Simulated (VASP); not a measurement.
# Gd (P6_3/mmc) in VASP: single point with PBE

Aim: the single point of Gd with PBE.

All numbers are computed with VASP 6.6.1; they aren't measurements. Logs are shortened: lines on timing, memory, paths and dates and some standing lists are left out, and cuts for length are marked.

### Step 1. The cell of the first run

The structure is hexagonal, space group P6_3/mmc (No. 194). Conventional cell: a = 3.636 Å, b = 3.636 Å, c = 5.783 Å, α = 90.00°, β = 90.00°, γ = 120.00°. Gd (site symmetry -6m2) has 12 Gd at 3.57 to 3.64 Å within 4.7 Å.

### Step 2. Single point, PBE

The input, INCAR:

```
SYSTEM = Gd
PREC     = Accurate       ! precision mode
ENCUT    = 690            ! plane-wave cutoff, eV
EDIFF    = 1E-6           ! SCF threshold, eV
ISMEAR   = -1             ! smearing method
SIGMA    = 0.1            ! smearing width, eV
LREAL    = .FALSE.        ! projectors in reciprocal space
LASPH    = .TRUE.         ! aspherical terms in the spheres
NELM     = 300            ! most SCF steps
ALGO     = All            ! electronic algorithm
ISIF     = 2              ! what is computed and relaxed
LWAVE    = .FALSE.        ! write WAVECAR
LCHARG   = .FALSE.        ! write CHGCAR
GGA      = PE             ! functional
NBANDS   = 25             ! bands
GGA_COMPAT= .FALSE.      
LMAXMIX  = 6              ! l up to which the mixer works
ISEARCH  = 1            
KPAR     = 4
```

The input, KPOINTS:

```
Automatic mesh
0
G
  9 9 5
  0 0 0
```

The input, POSCAR:

```
Gd
1.0
    3.6360000000      0.0000000000      0.0000000000
   -1.8180000000      3.1488680000      0.0000000000
    0.0000000000      0.0000000000      5.7826000000
Gd
2
Direct
    0.3333333333      0.6666666667      0.2500000000
    0.6666666667      0.3333333333      0.7500000000
```

Potentials or basis: VASP PAW PBE potentials, release 64 (Gd).

On the command line:

```console
> cat potpaw_PBE.64/Gd/POTCAR > POTCAR
> mpirun -np 4 vasp_std > vasp.out
```

OUTCAR:

```text
SYSTEM = Gd
   PREC = Accurate
   ENCUT = 690
   EDIFF = 1E-6
   ISMEAR = -1
   LREAL = .FALSE.
   LASPH = .TRUE.
   NELM = 300
   ISIF = 2
   GGA = PE

 ion  position               nearest neighbor table
   1  0.333  0.667  0.250-
   2  0.667  0.333  0.750-

  LATTYP: Found a hexagonal cell.
 ALAT       =     3.6360000000
 C/A-ratio  =     1.5903740374

  Lattice vectors:

 A1 = (   3.6360000000,   0.0000000000,   0.0000000000)
 A2 = (  -1.8180000000,   3.1488680000,   0.0000000000)
 A3 = (   0.0000000000,   0.0000000000,   5.7826000000)

Analysis of symmetry for initial positions (statically):
=====================================================================
 Subroutine PRICEL returns:
 Original cell was already a primitive cell.

 Routine SETGRP: Setting up the symmetry group for a
 hexagonal supercell.

 Subroutine GETGRP returns: Found 24 space group operations
 (whereof 12 operations were pure point group operations)
 out of a pool of 24 trial point group operations.

The static configuration has the point symmetry D_3d.
 The point group associated with its full space group is D_6h.

Analysis of symmetry for dynamics (positions and initial velocities):
=====================================================================
 Subroutine PRICEL returns:
 Original cell was already a primitive cell.

 Routine SETGRP: Setting up the symmetry group for a
 hexagonal supercell.

 Subroutine GETGRP returns: Found 24 space group operations
 (whereof 12 operations were pure point group operations)
 out of a pool of 24 trial point group operations.

The dynamic configuration has the point symmetry D_3d.
 The point group associated with its full space group is D_6h.

 Subroutine INISYM returns: Found 24 space group operations
 (whereof 12 operations are pure point group operations),
 and found     1 'primitive' translations

----------------------------------------------------------------------------------------

                                     Primitive cell

  volume of cell :      66.2066

  direct lattice vectors                    reciprocal lattice vectors
     3.636000000  0.000000000  0.000000000     0.275027503  0.158787221  0.000000000
    -1.818000000  3.148868000  0.000000000     0.000000000  0.317574443  0.000000000
     0.000000000  0.000000000  5.782600000     0.000000000  0.000000000  0.172932591

[... 77 lines left out ...]
   ISPIN  =      1    spin polarized calculation?
   LNONCOLLINEAR =      F non collinear calculations
   LSORBIT =      F    spin-orbit coupling
   LASPH  =      T    aspherical Exc in radial PAW
   ENCUT  =  690.0 eV  50.71 Ry    7.12 a.u.   7.79  7.79 12.39*2*pi/ulx,y,z
   NELM   =    300;   NELMIN=  2; NELMDL= -5     # of ELM steps
   EDIFF  = 0.1E-05   stopping-criterion for ELM
   LREAL  =      F    real-space projection
   EDIFFG = 0.1E-04   stopping-criterion for IOM
   NSW    =      0    number of steps for IOM
   IBRION =     -1    ionic relax: 0-MD 1-quasi-New 2-CG
   NFREE  =      0    steps in history (QN), initial steepest desc. (CG)
   ISIF   =      2    stress and relaxation
   ISYM   =      2    0-nonsym 1-usesym 2-fastsym
   POTIM  = 0.5000    time-step for ionic-motion
   TEBEG  =    0.0;   TEEND  =   0.0 temperature during run
   PSTRESS=    0.0 pullay stress
   NELECT =      36.0000    total number of electrons
   NUPDOWN=      -1.0000    fix difference up-down
   EMIN   =  10.00;   EMAX   =-10.00  energy-range for DOS
   EFERMI =   0.00;   METHOD = LEGACY
   ISMEAR =    -1;   SIGMA  =   0.10  broadening in eV -4-tet -1-fermi 0-gaus
   EFERMI_NEDOS =   21; number of points for ismear=-14 and -15
   IALGO  =     58    algorithm
   IMIX   =      4    mixing-type and parameters
     AMIX     =   0.40;   BMIX     =  1.00
     AMIX_MAG =   1.60;   BMIX_MAG =  1.00
  volume/ion in A,a.u.               =      33.10       223.39
  Fermi-wavevector in a.u.,A,eV,Ry     =   1.336211  2.525073 24.292670  1.785461
  Thomas-Fermi vector in A             =   2.464856
   LORBIT       =      0    0 simple, 1 ext, 2 COOP (PROOUT), +10 PAW based schemes
   GGA     = PE    functional components
   LHFCALC =     F    Hartree Fock is set to
   AEXX    =    0.0000 exact exchange contribution
   IVDW    =     0    specifies the selected vdW correction
   LEPSILON=     F    determine dielectric tensor
   LRPA    =     F    only Hartree local field effects (RPA)
 non-spin polarized calculation
  energy-cutoff  :      690.00
  volume of cell :       66.21
 maximum number of plane-waves:      2748
 NGX is ok and might be reduce to    32

 number of electron      36.0000000 magnetization

 Free energy of the ion-electron system (eV)
  ---------------------------------------------------
  ext. energy  EPLUGINS =         0.00000000
  ---------------------------------------------------
  free energy    TOTEN  =        -9.39176855 eV

  energy without entropy =       -7.75629361  energy(sigma->0) =       -8.57403108

 E-fermi :   2.6582     XC(G=0):  -9.9211

 val. band max:        2.6564148463   @ k =   0.2222   0.0000   0.2000
 cond. band min:       2.6589777295   @ k =   0.3333   0.0000   0.0000
 fundamental gap:      0.0025628832
 Fermi energy:         2.6581546901

 k-point     1 :       0.0000    0.0000    0.0000
  band No.  band energies     occupation
      1     -39.5668      2.00000
      2     -39.4810      2.00000
      3     -18.0641      2.00000
      4     -17.3274      2.00000
      5     -17.3274      2.00000
      6     -17.2019      2.00000
[... 661 lines left out ...]
     24       2.9515      0.10070
     25       2.9628      0.09039

 [... further k-points ...]

------------------------ aborting loop because EDIFF is reached ----------------------------------------

  FORCE on cell =-STRESS in cart. coord.  units (eV):
  Direction    XX          YY          ZZ          XY          YZ          ZX
  --------------------------------------------------------------------------------------
  -------------------------------------------------------------------------------------
  Total       -0.5598820     -0.5598819     -0.2807172      0.0000000      0.0000000      0.0000000
  in kB      -13.5489501    -13.5489469     -6.7932585      0.0000000      0.0000000      0.0000000
  external PRESSURE =     -11.2970518 kB  Pullay stress =       0.0000000 kB

 VOLUME and BASIS-vectors are now :
 -----------------------------------------------------------------------------
  energy-cutoff  :      690.00
  volume of cell :       66.21
      direct lattice vectors                 reciprocal lattice vectors
     3.636000000  0.000000000  0.000000000     0.275027503  0.158787221  0.000000000
    -1.818000000  3.148868000  0.000000000     0.000000000  0.317574443  0.000000000
     0.000000000  0.000000000  5.782600000     0.000000000  0.000000000  0.172932591

 POSITION                                       TOTAL-FORCE (eV/Angst)
 -----------------------------------------------------------------------------------
     -0.00000      2.09925      1.44565        -0.000000      0.000000      0.000000
      1.81800      1.04962      4.33695         0.000000     -0.000000      0.000000
 -----------------------------------------------------------------------------------
    total drift:                               -0.000000      0.000000     -0.000000

  FREE ENERGIE OF THE ION-ELECTRON SYSTEM (eV)
  ---------------------------------------------------
  free  energy   TOTEN  =        -9.3917685526 eV

  energy  without entropy=       -7.7562846836  energy(sigma->0) =       -8.57402662
```

It took 3.7 min on 4 MPI ranks of AMD EPYC 7R13 (Zen 3), shared host; peak memory 0.31 GiB.

What came out:

* Free energy: -9.3918 eV
* Pressure: -1.1 GPa
* Band gap on the k mesh: zero (bands 18 and 19 overlap by 0.09 eV)

Stress tensor (GPa, compression positive):
```
-1.35  0.00  0.00
 0.00 -1.35  0.00
 0.00  0.00 -0.68
```

Caveat: spin-orbit coupling is left out, which moves the levels of the heavy elements; the run has no spin polarisation; semilocal functionals describe open f shells poorly, which spoils levels, moments and volumes. Spin polarisation is off, so any magnetic state and its effect on volume and gap are missing.
